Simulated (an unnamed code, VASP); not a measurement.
## InP3: VASP beside the unnamed code

Contents of POSCAR:

```
InP3
1.0
    3.4421790460      1.9873429988      3.2344818702
   -3.4421790460      1.9873429988      3.2344818702
    0.0000000000     -3.9746859977      3.2344818702
In P
2 6
Direct
    0.2702520051      0.2702520051      0.2702520051
    0.7297479949      0.7297479949      0.7297479949
    0.7982893833      0.2446976833      0.7982893833
    0.7982893833      0.7982893833      0.2446976833
    0.2446976833      0.7982893833      0.7982893833
    0.2017106167      0.7553023167      0.2017106167
    0.7553023167      0.2017106167      0.2017106167
    0.2017106167      0.2017106167      0.7553023167
```

The input INCAR.step1:

```
SYSTEM = InP3
  ALGO = Normal
  EDIFF = 1E-5
  ENCUT = 550
  GGA = PE
  GGA_COMPAT = .False.
  ISMEAR = 0
  LASPH = .True.
  LCHARG = .False.
  LREAL = .False.
  LWAVE = .True.
  NBANDS = 38
  NELM = 120
  PREC = Accurate
  SIGMA = 0.15
```

File INCAR.step2:

```
SYSTEM = InP3
  ALGO = Normal
  EDIFF = 1E-6
  ENCUT = 550
  GGA_COMPAT = .False.
  ISIF = 2
  ISMEAR = 0
  ISTART = 1
  LASPH = .True.
  LCHARG = .False.
  LMIXTAU = .True.
  LREAL = .False.
  LWAVE = .False.
  METAGGA = R2SCAN
  NBANDS = 38
  NELM = 120
  PREC = Accurate
  SIGMA = 0.15
```

Contents of KPOINTS:

```
k-points
0
Gamma
  6 6 6
  0 0 0
```

Input for the unnamed code:

```yaml
crystal:
  lattice:
    - [3.442179046, 1.9873429988, 3.2344818702]
    - [-3.442179046, 1.9873429988, 3.2344818702]
    - [0.0, -3.9746859977, 3.2344818702]
  atoms:
    - { symbol: In, position: [0.2702520051, 0.2702520051, 0.2702520051] }
    - { symbol: In, position: [0.7297479949, 0.7297479949, 0.7297479949] }
    - { symbol: P, position: [0.7982893833, 0.2446976833, 0.7982893833] }
    - { symbol: P, position: [0.7982893833, 0.7982893833, 0.2446976833] }
    - { symbol: P, position: [0.2446976833, 0.7982893833, 0.7982893833] }
    - { symbol: P, position: [0.2017106167, 0.7553023167, 0.2017106167] }
    - { symbol: P, position: [0.7553023167, 0.2017106167, 0.2017106167] }
    - { symbol: P, position: [0.2017106167, 0.2017106167, 0.7553023167] }
basis:
  ecutwfc: 500
kpoints:
  mp_grid: { grid: [6, 6, 6] }
hamiltonian:
  xc: r2scan
scf:
  occupations: { method: gaussian, width: 0.15 }
output:
  forces: true
  stress: true
  eigenvalues: true
```

Change from the starting cell: strain -0.080 along x and y, -0.040 along z, atoms carried along.

Alike in both runs: task single point; functional r2SCAN; k mesh 6 × 6 × 6; occupations gaussian, width 0.15 eV; no spin polarisation.

```csv
,VASP,unnamed code
version,VASP 6.6.1,unnamed code
potentials or method,"VASP PAW PBE potentials, release 64 (In_d, P)","scalar-relativistic, plane waves, PAW"
plane-wave cutoff (eV),550,500
valence electrons in the cell,56,56
```

The unnamed code gave:

```
gap on the k mesh at the Fermi level (eV)                     : none
pressure (GPa)                                                : 28.8
traceless stress, the component that is largest in VASP (GPa) : -9.51
rms of the force components (eV/Å)                            : 1.242
```

Question: Estimate VASP's values.

Answer: gap on the k mesh at the Fermi level (eV): none; pressure (GPa): 28.2; traceless stress, the component that is largest in VASP (GPa): -9.37; rms of the force components (eV/Å): 1.153.

VASP's potentials were made for PBE, not for r2SCAN. Atom by atom the forces differ by 0.090 eV/Å (rms over components). A gap of «none» marks a metal or a gap that the smearing closes. Both programs put the cell under a high pressure, so it lies far from rest at this level.

Run times:

- unnamed code: 13 s of wall time on 2 threads of an Arm Neoverse V1, started by `dft run input.yaml --threads 2 --pin off --max-ram 5120MiB --backend cpu --events-out ev --progress --plain --runs-dir out`.

Each run was timed once on a shared host, so it is rough. A time includes anything else that the run computed. The unnamed code was a development build. These times show the scale of the cost.
